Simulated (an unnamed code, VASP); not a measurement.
# Hf2ZrC3 in VASP and in the unnamed code

```
Zr Hf C
1.0
    -1.65467    2.33452    4.94786
     1.65467   -2.33452    4.94786
     1.65467    2.33452   -4.94786
Zr Hf C
1 2 3
Direct
  0.00000 0.00000 0.00000
  0.66650 0.66650 0.00000
  0.33350 0.33350 0.00000
  0.83168 0.33168 0.50000
  0.16832 0.66832 0.50000
  0.50000 0.00000 0.50000
```

Alike in both runs: functional PBE; k mesh 6 × 6 × 6; occupations gaussian, width 0.2 eV; no spin polarisation.

The unnamed code relaxed the structure, and its values are those at the end. VASP's run is a single point on that final structure, the one shown.

|  | VASP | unnamed code |
| --- | --- | --- |
| version | VASP 6.6.1 | unnamed code |
| potentials or method | VASP PAW PBE potentials, release 64 (Zr_sv, Hf_pv, C) | scalar-relativistic, plane waves, PAW |
| plane-wave cutoff (eV) | 520 | 420 |
| valence electrons in the cell | 44 | 76 |

VASP gave:

| Property | Result |
| --- | --- |
| gap on the k mesh at the Fermi level (eV) | none |
| pressure (GPa) | -0.4 |
| rms of the force components (eV/Å) | 0.014 |

Task: Estimate the unnamed code's values.

Result: gap on the k mesh at the Fermi level (eV): none; pressure (GPa): -0.1; rms of the force components (eV/Å): 0.008.

A gap of «none» marks a metal or a gap that the smearing closes. VASP's potentials hold 44 valence electrons a cell and the unnamed code's 76, so a difference there can come from the potentials and not from the codes.

The k mesh is coarse, so the values compare programs but aren't converged. Neither program's run includes spin-orbit coupling.

Time and hardware:

|  | VASP | unnamed code |
| --- | --- | --- |
| wall time | not given | 63 s |
| run on | 1 core | 1 thread |
| processor | Intel Xeon 8259CL | Arm Neoverse V1 |
| launch command | `mpirun -np 1 vasp_std > vasp.out` | `dft run input.yaml --threads 1 --pin off --max-ram 2560MiB --backend cpu --events-out ev --progress --plain --runs-dir out` |

Each time is that of a single run on a host shared with other jobs, which can slow it. The unnamed code's time covers its whole relaxation, of 5 steps. The unnamed code was a development build.
